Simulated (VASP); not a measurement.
# GaP (F-43m) in VASP: notebook, part 2 of 2

VASP 6.6.1.

## 4. Elastic constants, LDA

The input, INCAR:

```
ALGO     = Normal         # electronic algorithm
EDIFF    = 1E-8           # SCF threshold, eV
ENCUT    = 600            # plane-wave cutoff, eV
IBRION   = 6              # ionic algorithm
ISIF     = 3              # what is computed and relaxed
ISMEAR   = 0              # smearing method
LASPH    = True           # aspherical terms in the spheres
LCHARG   = False          # write CHGCAR
LREAL    = False          # projectors in reciprocal space
LWAVE    = False          # write WAVECAR
NBANDS   = 16             # bands
NELM     = 80             # most SCF steps
NFREE    = 2            
NSW      = 1              # ionic steps
POTIM    = 0.015          # step
PREC     = Accurate       # precision mode
SIGMA    = 0.01           # smearing width, eV
```

The input, KPOINTS:

```
k-points
0
Gamma
  10 10 10
```

The input, POSCAR:

```
GaP
1.0
    0.0000000000      2.6514294726      2.6514294726
    2.6514294726      0.0000000000      2.6514294726
    2.6514294726      2.6514294726      0.0000000000
Ga P
1 1
Direct
    0.0000000000      0.0000000000      0.0000000000
    0.7500000000      0.7500000000      0.7500000000
```

Potentials or basis: VASP PAW LDA potentials, release 64 (Ga_d, P).

Launch:

```bash
> cat potpaw_LDA.64/Ga_d/POTCAR potpaw_LDA.64/P/POTCAR > POTCAR
> mpirun -np 1 vasp_std > vasp.out
```

OUTCAR:

```text
EDIFF = 1E-8
   ENCUT = 600
   IBRION = 6
   ISIF = 3
   ISMEAR = 0
   LASPH = True
   LREAL = False
   NELM = 80
   NFREE = 2
   NSW = 1
   POTIM = 0.015
   PREC = Accurate

 ion  position               nearest neighbor table
   1  0.000  0.000  0.000-   2 2.30   2 2.30   2 2.30   2 2.30
   2  0.750  0.750  0.750-   1 2.30   1 2.30   1 2.30   1 2.30

  LATTYP: Found a face centered cubic cell.
 ALAT       =     5.3028589452

  Lattice vectors:

 A1 = (   0.0000000000,   2.6514294726,   2.6514294726)
 A2 = (   2.6514294726,   0.0000000000,   2.6514294726)
 A3 = (   2.6514294726,   2.6514294726,   0.0000000000)

Analysis of symmetry for initial positions (statically):
=====================================================================
 Subroutine PRICEL returns:
 Original cell was already a primitive cell.

 Routine SETGRP: Setting up the symmetry group for a
 face centered cubic supercell.

 Subroutine GETGRP returns: Found 24 space group operations
 (whereof 24 operations were pure point group operations)
 out of a pool of 48 trial point group operations.

The static configuration has the point symmetry T_d .

Analysis of symmetry for dynamics (positions and initial velocities):
=====================================================================
 Subroutine PRICEL returns:
 Original cell was already a primitive cell.

 Routine SETGRP: Setting up the symmetry group for a
 face centered cubic supercell.

 Subroutine GETGRP returns: Found 24 space group operations
 (whereof 24 operations were pure point group operations)
 out of a pool of 48 trial point group operations.

The dynamic configuration has the point symmetry T_d .

 Subroutine INISYM returns: Found 24 space group operations
 (whereof 24 operations are pure point group operations),
 and found     1 'primitive' translations

----------------------------------------------------------------------------------------

                                     Primitive cell

  volume of cell :      37.2795

  direct lattice vectors                    reciprocal lattice vectors
     0.000000000  2.651429473  2.651429473    -0.188577522  0.188577522  0.188577522
     2.651429473  0.000000000  2.651429473     0.188577522 -0.188577522  0.188577522
     2.651429473  2.651429473  0.000000000     0.188577522  0.188577522 -0.188577522

  length of vectors
     3.749687520  3.749687520  3.749687520     0.326625849  0.326625849  0.326625849

  position of ions in fractional coordinates (direct lattice)
     0.000000000  0.000000000  0.000000000
     0.750000000  0.750000000  0.750000000

  ion indices of the primitive-cell ions
   primitive index   ion index
                 1           1
                 2           2
[... 231 lines left out ...]

 number of electron      18.0000006 magnetization

------------------------ aborting loop because EDIFF is reached ----------------------------------------
[... 67 lines left out ...]
--------------------------------------- Ionic step       17  -------------------------------------------

 number of electron      18.0000010 magnetization

 Free energy of the ion-electron system (eV)
  ---------------------------------------------------
  ext. energy  EPLUGINS =         0.00000000
  ---------------------------------------------------
  free energy    TOTEN  =       -10.42196215 eV

  energy without entropy =      -10.42196215  energy(sigma->0) =      -10.42196215

 E-fermi :   5.4823     XC(G=0): -10.5363

 val. band max:        5.4393390687   @ k =   0.0000   0.0000   0.0000
 cond. band min:       6.6991705137   @ k =   0.0000   0.4000   0.4000
 fundamental gap:      1.2598314450
 Fermi energy:         5.4823366426

 k-point     1 :       0.0000    0.0000    0.0000
  band No.  band energies     occupation
      1      -9.4862      2.00000
      2      -9.4834      2.00000
      3      -9.4798      2.00000
      4      -9.3575      2.00000
      5      -9.3574      2.00000
      6      -7.7679      2.00000
[... 433 lines left out ...]
      3      -9.4192      2.00000
      4      -9.3917      2.00000
      5      -9.3360      2.00000
      6      -5.5558      2.00000
[... 8 lines left out ...]
     15      17.4212      0.00000
     16      19.6297      0.00000

 [... further k-points ...]

------------------------ aborting loop because EDIFF is reached ----------------------------------------

  FORCE on cell =-STRESS in cart. coord.  units (eV):
  Direction    XX          YY          ZZ          XY          YZ          ZX
  --------------------------------------------------------------------------------------
  -------------------------------------------------------------------------------------
  Total        1.1874397      1.1908443      1.1908443      0.0000000     -0.1550316      0.0000000
  in kB       51.0330968     51.1794164     51.1794164      0.0000000     -6.6628563      0.0000000
  external PRESSURE =      51.1306432 kB  Pullay stress =       0.0000000 kB
[... 17 lines left out ...]
  FREE ENERGIE OF THE ION-ELECTRON SYSTEM (eV)
  ---------------------------------------------------
  free  energy   TOTEN  =       -10.4219621468 eV

  energy  without entropy=      -10.4219621468  energy(sigma->0) =      -10.42196215

 INTERNAL STRAIN TENSORS FROM STRAINED CELLS
 ============================================

 INTERNAL STRAIN TENSOR FOR ION    1 for displacements in x,y,z  (eV/Angst):
          X           Y           Z          XY          YZ          ZX
  --------------------------------------------------------------------------------
  x     0.00000     0.00000    -0.00000     0.00000   -10.35084     0.00000
  y     0.00000     0.00000    -0.00000     0.00000     0.00000   -10.35208
  z     0.00000     0.00000    -0.00000   -10.35175    -0.00000     0.00000

 INTERNAL STRAIN TENSORS FROM DISPLACED ATOMS
 ============================================

 INTERNAL STRAIN TENSOR FOR ION    1 for displacements in x,y,z  (eV/Angst):
          X           Y           Z          XY          YZ          ZX
  --------------------------------------------------------------------------------
  x    -0.00000     0.00000     0.00000     0.00000   -10.34250     0.00000
  y     0.00000     0.00000     0.00000     0.00000     0.00000   -10.34250
  z     0.00000     0.00000    -0.00000   -10.34250     0.00000     0.00000

 INTERNAL STRAIN TENSOR FOR ION    2 for displacements in x,y,z  (eV/Angst):
          X           Y           Z          XY          YZ          ZX
  --------------------------------------------------------------------------------
  x     0.00000    -0.00000    -0.00000     0.00000    10.34111     0.00000
  y    -0.00000     0.00000    -0.00000     0.00000     0.00000    10.34111
  z    -0.00000    -0.00000     0.00000    10.34111     0.00000     0.00000

 Eigenvectors and eigenvalues of the dynamical matrix
 ----------------------------------------------------

   1 f  =   11.617304 THz    72.993677 2PiTHz  387.511565 cm-1    48.045289 meV
             X         Y         Z           dx          dy          dz
      0.000000  0.000000  0.000000     0.000000    0.554904    0.000000
      3.977144  3.977144  3.977144    -0.000000   -0.831914    0.000000
[... 21 lines left out ...]
   6 f/i=    0.004063 THz     0.025526 2PiTHz    0.135513 cm-1     0.016801 meV
             X         Y         Z           dx          dy          dz
      0.000000  0.000000  0.000000    -0.222950    0.801483    0.000000
      3.977144  3.977144  3.977144    -0.148712    0.534606    0.000000

--------------------------------------------------------------------------------------------------------

 ELASTIC MODULI CONTR FROM IONIC RELAXATION (kBar)
 Direction    XX          YY          ZZ          XY          YZ          ZX
 --------------------------------------------------------------------------------
 XX          -0.0000     -0.0000      0.0000      0.0000     -0.0000      0.0000
 YY          -0.0000     -0.0000     -0.0000      0.0000      0.0000      0.0000
 ZZ           0.0000     -0.0000     -0.0000     -0.0000      0.0000      0.0000
 XY           0.0000      0.0000     -0.0000   -388.0075      0.0000      0.0000
 YZ          -0.0000      0.0000      0.0000      0.0000   -388.0075      0.0000
 ZX           0.0000      0.0000      0.0000      0.0000      0.0000   -388.0075
 --------------------------------------------------------------------------------

 TOTAL ELASTIC MODULI (kBar)
 Direction    XX          YY          ZZ          XY          YZ          ZX
 --------------------------------------------------------------------------------
 XX        1587.0506    805.7590    805.7590      0.0000      0.0000     -0.0000
 YY         805.7590   1587.0506    805.7590      0.0000      0.0000      0.0000
 ZZ         805.7590    805.7590   1587.0506     -0.0000      0.0000      0.0000
 XY           0.0000      0.0000     -0.0000    746.6844      0.0000     -0.0000
 YZ           0.0000      0.0000      0.0000      0.0000    746.6844     -0.0000
 ZX          -0.0000      0.0000      0.0000     -0.0000     -0.0000    746.6844
 --------------------------------------------------------------------------------
```

Run time: 34 min. Hardware: 1 thread of Intel Xeon Platinum 8375C at 2.90GHz (Ice Lake), shared host; peak memory 0.43 GiB.

Results:

```
Elastic constants C11, C12, C44                         : 164, 86, 75 GPa
Voigt bulk modulus                                      : 112 GPa
Highest phonon frequency at Γ, LO-TO splitting left out : 388 cm⁻¹
```

Phonon frequencies in cm⁻¹ (negative: imaginary):
| q point | frequencies |
| --- | --- |
| (0.000, 0.000, 0.000) | 0 0 0 388 388 388 |

Elastic tensor in Voigt notation (GPa, in the Cartesian axes of the cell as first typed):
```
164  86  86   0   0   0
 86 164  86   0   0   0
 86  86 164   0   0   0
  0   0   0  75   0   0
  0   0   0   0  75   0
  0   0   0   0   0  75
```

Clamped-ion elastic tensor (GPa):
```
164  86  86   0   0   0
 86 164  86   0   0   0
 86  86 164   0   0   0
  0   0   0 113   0   0
  0   0   0   0 113   0
  0   0   0   0   0 113
```

Note on the elastic constants: the cell is under a pressure of 5.1 GPa, the mean of the first three numbers on the first "in kB" line of OUTCAR. That line isn't among those quoted here. With IBRION = 6, VASP's tables follow a convention in which the nine constants of the upper-left block (C11, C12, …, C33) lack the cell's pressure, while stability, moduli and sound speeds follow from the slopes of stress against strain, which include it. So 5.1 GPa was added to those nine, and the others, such as C44, are unchanged. That makes C11 164 GPa in place of 159, and the Voigt bulk modulus 112 GPa in place of 107. The table in the OUTCAR excerpt is as VASP printed it.

Caveat: the cell is under stress, which shifts elastic constants.
